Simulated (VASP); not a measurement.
Input of a VASP 6.6.1 run:

INCAR

```
  PREC = Accurate
  ENCUT = 600
  EDIFF = 1E-6
  ISMEAR = 0
  SIGMA = 0.05
  LREAL = Auto
  LASPH = T
  NELM = 120
  ALGO = Normal
  ISIF = 2
  LWAVE = F
  LCHARG = F
  GGA = PE
  NBANDS = 222
  GGA_COMPAT = F
```

Contents of KPOINTS:

```
regular mesh
0
Gamma
  2 2 1
```

The input POSCAR:

```
ZrO2
1.0
    7.6660920000      0.0000000000      0.0000000000
    0.0000000000      6.8955780000      0.0000000000
    0.0000000000      0.0000000000     10.8516810000
Zr O
16 32
Direct
    0.8304320000      0.1250000000      0.0719770000
    0.8304320000      0.1250000000      0.5719770000
    0.8304320000      0.6250000000      0.0719770000
    0.8304320000      0.6250000000      0.5719770000
    0.3304320000      0.1250000000      0.1780230000
    0.3304320000      0.1250000000      0.6780230000
    0.3304320000      0.6250000000      0.1780230000
    0.3304320000      0.6250000000      0.6780230000
    0.6695680000      0.3750000000      0.3219770000
    0.6695680000      0.3750000000      0.8219770000
    0.6695680000      0.8750000000      0.3219770000
    0.6695680000      0.8750000000      0.8219770000
    0.1695680000      0.3750000000      0.4280230000
    0.1695680000      0.3750000000      0.9280230000
    0.1695680000      0.8750000000      0.4280230000
    0.1695680000      0.8750000000      0.9280230000
    0.1099800000      0.1250000000      0.0542230000
    0.1099800000      0.1250000000      0.5542230000
    0.1099800000      0.6250000000      0.0542230000
    0.1099800000      0.6250000000      0.5542230000
    0.3566360000      0.3750000000      0.0654750000
    0.3566360000      0.3750000000      0.5654750000
    0.3566360000      0.8750000000      0.0654750000
    0.3566360000      0.8750000000      0.5654750000
    0.8566360000      0.3750000000      0.1845250000
    0.8566360000      0.3750000000      0.6845250000
    0.8566360000      0.8750000000      0.1845250000
    0.8566360000      0.8750000000      0.6845250000
    0.6099800000      0.1250000000      0.1957770000
    0.6099800000      0.1250000000      0.6957770000
    0.6099800000      0.6250000000      0.1957770000
    0.6099800000      0.6250000000      0.6957770000
    0.3900200000      0.3750000000      0.3042230000
    0.3900200000      0.3750000000      0.8042230000
    0.3900200000      0.8750000000      0.3042230000
    0.3900200000      0.8750000000      0.8042230000
    0.1433640000      0.1250000000      0.3154750000
    0.1433640000      0.1250000000      0.8154750000
    0.1433640000      0.6250000000      0.3154750000
    0.1433640000      0.6250000000      0.8154750000
    0.6433640000      0.1250000000      0.4345250000
    0.6433640000      0.1250000000      0.9345250000
    0.6433640000      0.6250000000      0.4345250000
    0.6433640000      0.6250000000      0.9345250000
    0.8900200000      0.3750000000      0.4457770000
    0.8900200000      0.3750000000      0.9457770000
    0.8900200000      0.8750000000      0.4457770000
    0.8900200000      0.8750000000      0.9457770000
```

Potentials or basis: VASP PAW PBE potentials, release 64 (Zr_sv, O).

Launch:

```sh
$ cat potpaw_PBE.64/Zr_sv/POTCAR potpaw_PBE.64/O/POTCAR > POTCAR
$ mpirun -np 1 vasp_std > vasp.out
```

Question: Estimate the largest force.

Answer: 0.082 eV/Å.

Question: What does it give for the pressure?

Answer: 3.5 GPa.

Question: Predict the band gap on the k mesh.

Answer: 4.23 eV.

Stress tensor (GPa, compression positive):
```
3.53 0.00 0.00
0.00 3.44 0.00
0.00 0.00 3.43
```

Caveat: the k points lie up to 0.58 Å⁻¹ apart. A k mesh can miss the band edges.

The PBE single point behind this (48 atoms in its input) took 36 min (wall time) on one MPI rank of Intel Xeon 8259CL. The host was shared with other jobs.
